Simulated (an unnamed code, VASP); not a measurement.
Na in VASP and in the unnamed code

```
CELL_PARAMETERS angstrom
0.00000 -3.72714 0.00000
-3.72714 0.00000 0.00000
0.00000 0.00000 -5.22418
ATOMIC_POSITIONS crystal
Na 0.50000 0.50000 0.50000
Na 0.00000 0.00000 0.00000
```

Alike in both runs: task single point; functional PBEsol; k mesh 12 × 12 × 10; occupations gaussian, width 0.15 eV; no spin polarisation.

|  | VASP | unnamed code |
| --- | --- | --- |
| version | VASP 6.6.1 | unnamed code |
| potentials or method | VASP PAW PBE potentials, release 64 (Na_pv) | scalar-relativistic, plane waves, PAW |
| plane-wave cutoff (eV) | 520 | 520 |
| valence electrons in the cell | 14 | 18 |

```tsv
	VASP	unnamed code	unnamed code less VASP
gap on the k mesh at the Fermi level (eV)	none	none	-
pressure (GPa)	0.0	0.0	+0.05
```

VASP's potentials were made for PBE, not for PBEsol. A gap of «none» marks a metal or a gap that the smearing closes. VASP's potentials hold 14 valence electrons a cell and the unnamed code's 18, so a difference there can come from the potentials and not from the codes.

How long it took:

|  | VASP | unnamed code |
| --- | --- | --- |
| wall time | not given | 8.9 s |
| run on | 1 core | 1 thread |
| processor | Intel Xeon 8259CL | Arm Neoverse V1 |
| launch command | `mpirun -np 1 vasp_std > vasp.out` | `dft run input.yaml --threads 1 --pin off --max-ram 2048MiB --backend cpu --events-out ev --progress --plain --runs-dir out` |

Each run was timed once on a host shared with other jobs, which can slow it. A time includes anything else that the run computed. The unnamed code was a development build. These times show the scale of the cost.
